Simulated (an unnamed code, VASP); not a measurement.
## TeAs2: VASP beside the unnamed code

```xyz
6
Lattice="-3.5565 3.5565 2.9405 3.5565 -3.5565 2.9405 3.5565 3.5565 -2.9405" Properties=species:S:1:pos:R:3 pbc="T T T"
Te    0.0000    3.5565    1.4703
Te    0.0000    0.0000    0.0000
As    1.7782    0.0000    2.2054
As    1.7782    3.5565   -0.7351
As    3.5565    1.7782    0.7351
As    0.0000    1.7782    3.6756
```

Alike in both runs: task single point; functional PBE; k mesh 8 × 8 × 8; occupations fermi-dirac, width 0.2 eV; no spin polarisation.

|  | VASP | unnamed code |
| --- | --- | --- |
| version | VASP 6.6.1 | unnamed code |
| potentials or method | VASP PAW PBE potentials, release 64 (Te, As) | scalar-relativistic, plane waves, PAW |
| plane-wave cutoff (eV) | 520 | 420 |
| valence electrons in the cell | 32 | 92 |

```tsv
	VASP	unnamed code	unnamed code less VASP
gap on the k mesh at the Fermi level (eV)	none	none	-
pressure (GPa)	-0.5	-0.5	-0.03
traceless stress, the component that is largest in VASP (GPa)	-0.78	-0.80	-0.020
```

A gap of «none» marks a metal or a gap that the smearing closes. The functional is the same, so the differences come from potentials, cutoffs and numerics. VASP's potentials hold 32 valence electrons a cell and the unnamed code's 92, so a difference there can come from the potentials and not from the codes.

Neither program's run includes spin-orbit coupling.

How long it took:

- unnamed code: 8.4 s of wall time on 1 thread of an AMD EPYC 9R45 (Zen 5), started by `dft run input.yaml --threads 1 --pin off --max-ram 2560MiB --backend cpu --events-out ev --progress --plain --runs-dir out`.

Each run was timed once on a shared host, so it is rough. A run may also have computed things that aren't shown. The unnamed code was a development build. These times show the scale of the cost.
